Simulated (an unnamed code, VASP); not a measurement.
## PtSe2: VASP beside the unnamed code

File INCAR:

```
SYSTEM = PtSe2
  ALGO = Normal
  EDIFF = 1E-7
  ENCUT = 520
  GGA = PS
  ISIF = 2
  ISMEAR = 0
  LASPH = .True.
  LCHARG = .True.
  LELF = .True.
  LREAL = .False.
  LVHAR = .True.
  LWAVE = .False.
  NBANDS = 18
  NELM = 80
  PREC = Accurate
  SIGMA = 0.15
```

The input KPOINTS:

```
k-points
0
Gamma
  12 12 10
  0 0 0
```

The input POSCAR:

```
PtSe2
1.0
    3.9299575279      0.0000000000      0.0000000000
   -1.9649787639      3.2568833062      0.0000000000
    0.0000000000      0.0000000000      4.8633103101
Pt Se
1 2
Direct
    0.0000000000      0.0000000000      0.0000000000
    0.3333333333      0.6666666667      0.2606754608
    0.6666666667      0.3333333333      0.7393245392
```

Input for the unnamed code:

```yaml
crystal:
  lattice:
    - [3.9299575279, 0.0, 0.0]
    - [-1.9649787639, 3.2568833062, 0.0]
    - [0.0, 0.0, 4.8633103101]
  atoms:
    - { symbol: Pt, position: [0.0, 0.0, 0.0] }
    - { symbol: Se, position: [0.3333333333, 0.6666666667, 0.2606754608] }
    - { symbol: Se, position: [0.6666666667, 0.3333333333, 0.7393245392] }
basis:
  ecutwfc: 420
kpoints:
  mp_grid: { grid: [12, 12, 10] }
hamiltonian:
  xc: pbesol
scf:
  occupations: { method: gaussian, width: 0.15 }
output:
  forces: true
  stress: true
  eigenvalues: true
```

Change from the starting cell: strain +0.0450 x Voigt [1, 0, 0, 0, 0, 0], atoms carried along.

Alike in both runs: task single point; functional PBEsol; k mesh 12 × 12 × 10; occupations gaussian, width 0.15 eV; no spin polarisation.

|  | VASP | unnamed code |
| --- | --- | --- |
| version | VASP 6.6.1 | unnamed code |
| potentials or method | VASP PAW PBE potentials, release 64 (Pt, Se) | scalar-relativistic, plane waves, PAW |
| plane-wave cutoff (eV) | 520 | 420 |
| valence electrons in the cell | 22 | 50 |

The unnamed code gave:

```
gap on the k mesh at the Fermi level (eV)                     : none
pressure (GPa)                                                : -5.6
traceless stress, the component that is largest in VASP (GPa) : -4.03
rms of the force components (eV/Å)                            : 0.192
```

Estimate VASP's values.

gap on the k mesh at the Fermi level (eV): none; pressure (GPa): -5.6; traceless stress, the component that is largest in VASP (GPa): -4.03; rms of the force components (eV/Å): 0.187.

VASP's potentials were made for PBE, not for PBEsol. Atom by atom the forces differ by 0.005 eV/Å (rms over components). A gap of «none» marks a metal or a gap that the smearing closes. The functional is the same, so the differences come from potentials, cutoffs and numerics. VASP's potentials hold 22 valence electrons a cell and the unnamed code's 50, so a difference there can come from the potentials and not from the codes.

Spin-orbit coupling is off throughout.

Cost of the runs:

|  | VASP | unnamed code |
| --- | --- | --- |
| wall time | not given | 29 s |
| run on | 1 core | 1 thread |
| processor | AMD EPYC 9R45 (Zen 5) | Arm Neoverse V2 |
| launch command | `mpirun -np 1 vasp_std > vasp.out` | `dft run input.yaml --threads 1 --pin off --max-ram 2560MiB --backend cpu --events-out ev --progress --plain --runs-dir out` |

Each run was timed once on a host shared with other jobs, which can slow it. A run may also have computed things that aren't shown. The unnamed code was a development build.
